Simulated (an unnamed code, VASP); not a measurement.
MgS: VASP beside the unnamed code

```
Mg S
1.0
     0.00000    2.60440    2.60440
     2.60440    0.00000    2.60440
     2.60440    2.60440    0.00000
Mg S
1 1
Direct
  0.00000 0.00000 0.00000
  0.50000 0.50000 0.50000
```

Alike in both runs: task single point; functional LDA; k mesh 6 × 6 × 6; occupations gaussian, width 0.1 eV; no spin polarisation.

|  | VASP | unnamed code |
| --- | --- | --- |
| version | VASP 6.6.1 | unnamed code |
| potentials or method | VASP PAW LDA potentials, release 64 (Mg, S), cutoff 600 eV | scalar-relativistic, plane waves, PAW |
| valence electrons in the cell | 8 | 16 |

```csv
,VASP,unnamed code,unnamed code less VASP
gap on the k mesh at the Fermi level (eV),2.55,2.55,+0.003
least direct gap on the mesh (eV),3.47,3.46,-0.011
pressure (GPa),-4.0,-3.4,+0.57
```

LDA's correlation is that of Perdew and Zunger in VASP and of Perdew and Wang (1992) in the unnamed code. VASP's potentials hold 8 valence electrons a cell and the unnamed code's 16, so a difference there can come from the potentials and not from the codes.

Time and hardware:

- unnamed code: 0.45 s of wall time on 2 threads of an Arm Neoverse V1, started by `dft run input.yaml --threads 2 --pin off --max-ram 5120MiB --backend cpu --events-out ev --progress --plain --runs-dir out`.

Each run was timed once on a shared host, so it is rough. A run may also have computed things that aren't shown. The unnamed code was a development build. These times show the scale of the cost.
